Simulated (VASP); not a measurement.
# Al3Cu (P4/mmm) in VASP: notebook, part 2 of 2

VASP 6.6.1. The steps go on from the part before.

**4. Relaxation of shape and atoms at fixed volume, LDA (14.00 Å³/atom)**

INCAR

```
PREC = Accurate
ENCUT = 600
EDIFF = 1E-6
ISMEAR = -1
SIGMA = 0.15
LREAL = False
LASPH = True
NELM = 80
ALGO = Fast
ISIF = 4
LWAVE = False
LCHARG = False
IBRION = 2
NSW = 80
EDIFFG = -0.001
```

KPOINTS

```
Automatic mesh
0
Gamma
  16 16 6
```

POSCAR

```
Al3Cu
1.0
    2.7425512947      0.0000000000      0.0000000000
    0.0000000000      2.7425512947      0.0000000000
    0.0000000000      0.0000000000      7.4477905506
Al Cu
3 1
Direct
    0.0000000000      0.0000000000      0.5000000000
    0.5000000000      0.5000000000      0.2200734760
    0.5000000000      0.5000000000      0.7799265240
    0.0000000000      0.0000000000      0.0000000000
```

Command:

```sh
> cat potpaw_LDA.64/Al/POTCAR potpaw_LDA.64/Cu/POTCAR > POTCAR
> mpirun -np 1 vasp_std > vasp.out
```

Wall time 4.1 min (1 thread of Intel Xeon 6975P-C (Granite Rapids), shared host); peak memory 0.31 GiB.

The run converged. Its results:

```yaml
Free_energy: -17.7120 eV
Energy_gained_by_relaxing: 0.2 meV/atom
Ionic_steps: 10
Pressure_after_relaxing: 2.3 GPa
Band_gap_on_the_k_mesh: zero (bands 10 and 11 overlap by 6.42 eV)
```

Step by step:
```csv
step,energy change (eV),largest force (eV/Å),pressure (GPa),volume (Å³)
1,0.0000,0.0778,2.70,56.02
2,-0.0005,0.0505,2.48,56.02
3,-0.0008,0.0014,2.52,56.02
4,-0.0008,0.0000,2.47,56.02
5,-0.0008,0.0005,2.66,56.02
6,-0.0008,0.0006,2.50,56.02
7,-0.0008,0.0004,2.39,56.02
8,-0.0008,0.0000,2.40,56.02
9,-0.0008,0.0000,2.39,56.02
10,-0.0008,0.0000,2.35,56.02
```

Final structure:
```
Al Cu
1.0
     2.74263    0.00000    0.00000
     0.00000    2.74263    0.00000
     0.00000    0.00000    7.44738
Al Cu
3 1
Direct
  0.00000 0.00000 0.50000
  0.50000 0.50000 0.22154
  0.50000 0.50000 0.77846
  0.00000 0.00000 0.00000
```

Levels at points of the mesh, in eV from the Fermi level:
```csv
k point,band 6,band 7,band 8,band 9,band 10,band 11,band 12,band 13,band 14
"(0.00, 0.00, 0.00)",-3.88,-3.88,-3.47,-1.79,0.62,6.43,6.75,6.75,8.01
"(0.50, 0.00, 0.00)",-4.19,-3.97,-3.85,-3.78,-2.43,-1.98,2.74,4.05,4.15
"(0.50, 0.50, 0.00)",-2.64,-2.64,-0.49,-0.40,0.09,0.09,0.52,0.52,0.69
"(0.00, 0.00, 0.50)",-3.88,-3.88,-3.70,-3.47,4.29,5.85,6.41,7.35,7.35
"(0.50, 0.00, 0.50)",-4.54,-3.97,-3.78,-2.77,-1.04,-1.01,0.07,0.91,8.89
"(0.50, 0.50, 0.50)",-1.94,-1.94,-1.71,-1.71,-0.56,-0.53,0.60,1.74,3.31
```

**5. Relaxation of shape and atoms at fixed volume, LDA (14.58 Å³/atom)**

This run uses another cell than the first one, of 14.58 Å³/atom.

INCAR

```
PREC = Accurate
ENCUT = 600
EDIFF = 1E-7
ISMEAR = -1
SIGMA = 0.15
LREAL = F
LASPH = T
NELM = 60
ALGO = Fast
ISIF = 4
LWAVE = F
LCHARG = F
IBRION = 2
NSW = 80
EDIFFG = -0.001
```

KPOINTS is that of step 4.

POSCAR

```
Al3Cu
1.0
    2.7793684570      0.0000000000      0.0000000000
    0.0000000000      2.7793684570      0.0000000000
    0.0000000000      0.0000000000      7.5477728240
Al Cu
3 1
Direct
    0.0000000000      0.0000000000      0.5000000000
    0.5000000000      0.5000000000      0.2200734760
    0.5000000000      0.5000000000      0.7799265240
    0.0000000000      0.0000000000      0.0000000000
```

Potentials or basis: VASP PAW LDA potentials, release 64 (Al, Cu).

Command:

```sh
> cat potpaw_LDA.64/Al/POTCAR potpaw_LDA.64/Cu/POTCAR > POTCAR
> mpirun -np 1 vasp_std > vasp.out
```

OUTCAR:

```text
PREC = Accurate
   ENCUT = 600
   EDIFF = 1E-7
   ISMEAR = -1
   LREAL = F
   LASPH = T
   NELM = 60
   ISIF = 4
   IBRION = 2
   NSW = 80
   EDIFFG = -0.001

 ion  position               nearest neighbor table
   1  0.000  0.000  0.500-   2 2.89   3 2.89   2 2.89   3 2.89   2 2.89   3 2.89   2 2.89   3 2.89

   2  0.500  0.500  0.220-   4 2.57   4 2.57   4 2.57   4 2.57   1 2.89   1 2.89   1 2.89   1 2.89
                             3 3.32
   3  0.500  0.500  0.780-   4 2.57   4 2.57   4 2.57   4 2.57   1 2.89   1 2.89   1 2.89   1 2.89
                             2 3.32
   4  0.000  0.000  0.000-   2 2.57   3 2.57   2 2.57   3 2.57   2 2.57   3 2.57   2 2.57   3 2.57

  LATTYP: Found a simple tetragonal cell.
 ALAT       =     2.7793684570
 C/A-ratio  =     2.7156431185

  Lattice vectors:

 A1 = (   2.7793684570,   0.0000000000,   0.0000000000)
 A2 = (   0.0000000000,   2.7793684570,   0.0000000000)
 A3 = (   0.0000000000,   0.0000000000,   7.5477728240)

Analysis of symmetry for initial positions (statically):
=====================================================================
 Subroutine PRICEL returns:
 Original cell was already a primitive cell.

 Routine SETGRP: Setting up the symmetry group for a
 simple tetragonal supercell.

 Subroutine GETGRP returns: Found 16 space group operations
 (whereof 16 operations were pure point group operations)
 out of a pool of 16 trial point group operations.

The static configuration has the point symmetry D_4h.

Analysis of symmetry for dynamics (positions and initial velocities):
=====================================================================
 Subroutine PRICEL returns:
 Original cell was already a primitive cell.

 Routine SETGRP: Setting up the symmetry group for a
 simple tetragonal supercell.

 Subroutine GETGRP returns: Found 16 space group operations
 (whereof 16 operations were pure point group operations)
 out of a pool of 16 trial point group operations.
[... 140 lines left out ...]
  volume of cell :       58.31
 maximum number of plane-waves:      1974
 NGX is ok and might be reduce to    24

--------------------------------------- Ionic step        1  -------------------------------------------

 number of electron      20.0000014 magnetization

 Free energy of the ion-electron system (eV)
  ---------------------------------------------------
  ext. energy  EPLUGINS =         0.00000000
  ---------------------------------------------------
  free energy    TOTEN  =       -17.71608504 eV

  energy without entropy =      -17.61411454  energy(sigma->0) =      -17.66509979

------------------------ aborting loop because EDIFF is reached ----------------------------------------

  FORCE on cell =-STRESS in cart. coord.  units (eV):
  Direction    XX          YY          ZZ          XY          YZ          ZX
  --------------------------------------------------------------------------------------
  -------------------------------------------------------------------------------------
  Total       -0.6992852     -0.6992852     -0.6839744      0.0000000      0.0000000      0.0000000
  in kB      -19.2155952    -19.2155952    -18.7948724      0.0000000      0.0000000      0.0000000
  external PRESSURE =     -19.0753542 kB  Pullay stress =       0.0000000 kB
[... 139 lines left out ...]
--------------------------------------- Ionic step        5  -------------------------------------------

 number of electron      20.0000013 magnetization

 Free energy of the ion-electron system (eV)
  ---------------------------------------------------
  ext. energy  EPLUGINS =         0.00000000
  ---------------------------------------------------
  free energy    TOTEN  =       -17.71617060 eV

  energy without entropy =      -17.61456453  energy(sigma->0) =      -17.66536757

 E-fermi :   8.3574     XC(G=0): -11.0821

 val. band max:        8.3565450655   @ k =   0.2500   0.0000   0.5000
 cond. band min:       8.3787884018   @ k =   0.3750   0.3750   0.5000
 fundamental gap:      0.0222433363
 Fermi energy:         8.3573636762

 k-point     1 :       0.0000    0.0000    0.0000
  band No.  band energies     occupation
      1      -2.8790      2.00000
      2      -0.4263      2.00000
      3      -0.1786      2.00000
      4       3.6914      2.00000
      5       3.8057      2.00000
      6       4.5690      2.00000
      7       4.5690      2.00000
      8       4.9618      2.00000
      9       6.6276      1.99998
     10       8.9001      0.05227
     11      14.7806      0.00000
     12      14.8997      0.00000
     13      14.8997      0.00000
     14      16.3060      0.00000
[... 377 lines left out ...]
      1       1.9100      2.00000
      2       2.0450      2.00000
      3       2.6937      2.00000
      4       3.8333      2.00000
      5       3.9817      2.00000
      6       4.0058      2.00000
      7       4.6819      2.00000
      8       4.9225      2.00000
      9       5.0577      2.00000
     10       6.1353      2.00000
     11       6.4369      1.99999
     12      11.4253      0.00000
     13      12.4986      0.00000
     14      12.6083      0.00000

 [... further k-points ...]
[... 5 lines left out ...]
  --------------------------------------------------------------------------------------
  -------------------------------------------------------------------------------------
  Total       -0.6344059     -0.6344059     -0.6363749      0.0000000      0.0000000      0.0000000
  in kB      -17.4327844    -17.4327844    -17.4868885      0.0000000      0.0000000      0.0000000
  external PRESSURE =     -17.4508191 kB  Pullay stress =       0.0000000 kB
[... 19 lines left out ...]
  FREE ENERGIE OF THE ION-ELECTRON SYSTEM (eV)
  ---------------------------------------------------
  free  energy   TOTEN  =       -17.7161706000 eV

  energy  without entropy=      -17.6145645347  energy(sigma->0) =      -17.66536757

 reached required accuracy - stopping structural energy minimisation
```

OSZICAR:

```text
N       E                     dE             d eps       ncg     rms          rms(c)
DAV:   1     0.805188759711E+02    0.80519E+02   -0.92661E+03  5040   0.168E+03
DAV:   2    -0.155505318428E+02   -0.96069E+02   -0.91982E+02  5130   0.270E+02
[... 36 lines left out ...]
   4 F= -.17716169E+02 E0= -.17665382E+02  d E =-.844472E-04
       N       E                     dE             d eps       ncg     rms          rms(c)
DAV:   1    -0.177161731983E+02   -0.36837E-05   -0.81247E-05  6910   0.973E-02    0.107E-02
RMM:   2    -0.177161714300E+02    0.17682E-05   -0.18826E-06  5118   0.181E-02    0.675E-03
RMM:   3    -0.177161709637E+02    0.46639E-06   -0.26250E-06  4896   0.303E-02    0.489E-03
RMM:   4    -0.177161705661E+02    0.39751E-06   -0.13141E-06  4864   0.205E-02    0.623E-04
RMM:   5    -0.177161706000E+02   -0.33900E-07   -0.40805E-07  3816   0.580E-03
   5 F= -.17716171E+02 E0= -.17665368E+02  d E =-.111464E-05
```

CONTCAR:

```text
Al3Cu
   1.00000000000000
     2.7790105893117727    0.0000000000000000   -0.0000000000000000
     0.0000000000000000    2.7790105893117727    0.0000000000000000
     0.0000000000000000    0.0000000000000000    7.5497168813129267
  Al              Cu
     3     1
Direct
     0.0000000000000000    0.0000000000000000    0.5000000000000000
     0.5000000000000000    0.5000000000000000    0.2195932922899810
     0.5000000000000000    0.5000000000000000    0.7804067077100190
     0.0000000000000000    0.0000000000000000    0.0000000000000000

  0.00000000E+00  0.00000000E+00  0.00000000E+00
  0.00000000E+00  0.00000000E+00  0.00000000E+00
  0.00000000E+00  0.00000000E+00  0.00000000E+00
  0.00000000E+00  0.00000000E+00  0.00000000E+00
```

Wall time 2.6 min (1 thread of Intel Xeon 6975P-C (Granite Rapids), shared host); peak memory 0.31 GiB.

What came out:

* Free energy: -17.7162 eV
* Energy gained by relaxing: 0.0 meV/atom
* Ionic steps: 5
* Pressure after relaxing: -1.7 GPa
* Band gap on the k mesh: zero (bands 10 and 11 overlap by 6.31 eV)

Final structure:
```yaml
crystal:
  lattice:
    - [2.77901, 0.00000, 0.00000]
    - [0.00000, 2.77901, 0.00000]
    - [0.00000, 0.00000, 7.54972]
  atoms:
    - { symbol: Al, position: [0.00000, 0.00000, 0.50000] }
    - { symbol: Al, position: [0.50000, 0.50000, 0.21959] }
    - { symbol: Al, position: [0.50000, 0.50000, 0.78041] }
    - { symbol: Cu, position: [0.00000, 0.00000, 0.00000] }
```

Levels at points of the mesh, in eV from the Fermi level:
```csv
k point,band 7,band 8,band 9,band 10,band 11,band 12,band 13,band 14
"(0.00, 0.00, 0.00)",-3.79,-3.40,-1.73,0.54,6.42,6.54,6.54,7.95
"(0.50, 0.00, 0.00)",-3.87,-3.77,-3.69,-2.40,-2.00,2.71,3.94,3.98
"(0.50, 0.50, 0.00)",-2.54,-0.44,-0.42,0.11,0.11,0.54,0.54,0.78
"(0.00, 0.00, 0.50)",-3.79,-3.59,-3.40,4.16,5.69,6.42,7.16,7.16
"(0.50, 0.00, 0.50)",-3.87,-3.69,-2.72,-1.03,-1.00,0.08,0.79,8.74
"(0.50, 0.50, 0.50)",-1.89,-1.61,-1.61,-0.54,-0.48,0.60,1.52,3.33
```

**6. The runs side by side**

```tsv
task	cell	cutoff (eV)	gap on the mesh (eV)	pressure (GPa)	largest force (eV/Å)
single point	a = 2.743, b = 2.743, c = 7.447 Å, 4 atoms, atomic positions A	520	none	2.5	0.02
single point	a = 2.779, b = 2.779, c = 7.549 Å, 4 atoms, atomic positions B	520	none	-1.2	0.02
relaxation of shape and atoms at fixed volume	relaxed from a = 2.743, b = 2.743, c = 7.448 Å, 4 atoms, atomic positions C	600	none	2.3	-
relaxation of shape and atoms at fixed volume	relaxed from a = 2.779, b = 2.779, c = 7.548 Å, 4 atoms, atomic positions C	600	none	-1.7	-
```

Alike in all rows: level LDA; potentials or basis VASP PAW LDA potentials, release 64 (Al, Cu); no spin polarisation; k mesh 16 × 16 × 6; smearing fermi-dirac 0.15 eV.

Total energies depend on the potentials used, so only differences within one code and one set of settings carry meaning.

The gap in the log of VASP goes by the Fermi energy; the results here count the filled bands.